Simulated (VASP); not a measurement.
**Ga16CuN16 (a cell with a defect): single point with r2SCAN**

The system is Ga16CuN16 (a cell with a defect).

```
CELL_PARAMETERS angstrom
6.43724 0.00000 0.00000
-3.21862 5.57482 0.00000
0.00000 0.00000 10.48707
ATOMIC_POSITIONS crystal
Ga 0.34082 0.16952 0.24981
Ga 0.17106 0.33748 0.50177
Ga 0.33543 0.16461 0.74720
Ga 0.15638 0.32199 0.99043
Ga 0.33284 0.66818 0.25795
Ga 0.16918 0.83571 0.50147
Ga 0.33969 0.66680 0.74471
Ga 0.15795 0.83210 0.99187
Ga 0.83210 0.18840 0.26546
Ga 0.66064 0.33353 0.50147
Ga 0.83332 0.16581 0.73398
Ga 0.67074 0.33411 0.98860
Ga 0.83026 0.65029 0.26004
Ga 0.66615 0.83481 0.48142
Ga 0.83544 0.66118 0.73539
Ga 0.67572 0.83617 0.97646
N 0.33220 0.16662 0.43631
N 0.17450 0.34359 0.19557
N 0.34071 0.16782 0.93133
N 0.17240 0.33249 0.68611
N 0.32285 0.66338 0.44652
N 0.17094 0.83004 0.18988
N 0.33155 0.66292 0.93348
N 0.17332 0.83538 0.68579
N 0.84014 0.18339 0.44920
N 0.66751 0.33479 0.18323
N 0.83182 0.17909 0.91501
N 0.65965 0.32754 0.68152
N 0.84022 0.66076 0.44518
N 0.66776 0.83756 0.26086
N 0.83534 0.65077 0.91629
N 0.66933 0.83079 0.67794
Cu 0.94192 0.98218 0.13081
```

```yaml
Program: VASP 6.6.1
Task: single point
Functional: r2SCAN
Potentials_or_basis: VASP PAW PBE potentials, release 64 (Ga_d, N, Cu)
Cutoff: 580 eV
k_mesh: 1 × 1 × 1, shifted
Occupations: fermi-dirac, width 0.01 eV
Spin: no spin polarisation
```

```
Largest force : 0.287 eV/Å
```

Forces in eV/Å, atoms in the order of the input:
```
Ga  -0.009  0.028  0.007
Ga   0.000 -0.009  0.009
Ga  -0.061  0.061  0.018
Ga   0.041 -0.042 -0.038
Ga   0.086  0.075  0.003
Ga   0.041 -0.082  0.025
Ga  -0.044 -0.003 -0.025
Ga  -0.022  0.005 -0.037
Ga  -0.035 -0.143 -0.004
Ga   0.083  0.010  0.031
Ga  -0.061  0.056  0.082
Ga   0.056 -0.029 -0.096
Ga  -0.149  0.134  0.047
Ga   0.110 -0.030 -0.077
Ga  -0.096  0.025  0.072
Ga   0.272  0.058  0.069
N    0.019  0.023  0.021
N   -0.066 -0.139 -0.149
N   -0.020  0.038  0.055
N    0.038  0.006 -0.037
N   -0.040 -0.057 -0.099
N    0.036  0.067  0.171
N   -0.032  0.034 -0.003
N   -0.020 -0.039 -0.011
N    0.025  0.023 -0.077
N   -0.003  0.007  0.230
N   -0.036  0.018 -0.205
N    0.008  0.053 -0.033
N    0.044 -0.035  0.078
N   -0.022  0.023  0.131
N   -0.069  0.009 -0.089
N   -0.037 -0.003 -0.013
Cu  -0.037 -0.143 -0.059
```

Levels at points of the mesh, in eV from the Fermi level:
| k point | band 147 | band 148 | band 149 | band 150 | band 151 | band 152 | band 153 | band 154 |
| --- | --- | --- | --- | --- | --- | --- | --- | --- |
| (0.25, 0.25, 0.25) | -3.30 | -3.17 | -2.79 | -0.31 | 1.08 | 1.70 | 1.99 | 2.31 |

It took 54 min on 1 thread of Intel(R) Xeon(R) Platinum 8488C (Sapphire Rapids), on a shared host, peak memory 0.77 GiB.

Caveat: the k points lie up to 0.56 Å⁻¹ apart; the cell carries a net charge on a neutralising background, which shifts energy and pressure; the cell is charged against a uniform background, so pressure and absolute levels hang on convention; the PAW data sets were made with another functional, which shifts forces and pressure a little.
